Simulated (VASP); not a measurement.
Input of a VASP 6.6.1 run:

The input INCAR:

```
SYSTEM = WC
ALGO = Normal ; EDIFF = 1E-7
EDIFFG = -0.04 ; ENCUT = 600
GGA = RP ; GGA_COMPAT = .FALSE.
IBRION = 2 ; ISIF = 4
ISMEAR = 0 ; LASPH = .TRUE.
LCHARG = .FALSE. ; LREAL = .FALSE.
LWAVE = .FALSE. ; NELM = 120
NELMIN = 4 ; NSW = 60
PREC = Accurate ; SIGMA = 0.05
```

File KPOINTS:

```
k-points
0
G
  10 10 8
  0 0 0
```

The input POSCAR:

```
WC
1.0
    2.9380761716      0.0000000000      0.0000000000
   -1.4690380858      2.5444486029      0.0000000000
    0.0000000000      0.0000000000      2.8473809051
W C
1 1
Direct
    0.0000000000      0.0000000000      0.0000000000
    0.6666666667      0.3333333333      0.5000000000
```

Potentials or basis: VASP PAW PBE potentials, release 64 (W_sv, C).

Command:

```bash
$ cat potpaw_PBE.64/W_sv/POTCAR potpaw_PBE.64/C/POTCAR > POTCAR
$ mpirun -np 1 vasp_std > vasp.out
```

**Question.** What does it give for the band gap on the k mesh?

**Answer.** Zero (bands 9 and 10 overlap by 1.16 eV).

Final structure:
```xyz
2
Lattice="2.9335 0.0000 0.0000 -1.4668 2.5405 0.0000 0.0000 0.0000 2.8562" Properties=species:S:1:pos:R:3 pbc="T T T"
W     0.0000    0.0000    2.8562
C     1.4668    0.8468    1.4281
```

Caveat: spin-orbit coupling is left out, which moves the levels of the heavy elements.

The RPBE cell relaxation behind this (2 atoms in its input) took 38 s on one MPI rank of Intel Xeon 8481C. The host was shared with other jobs, which can slow a run.
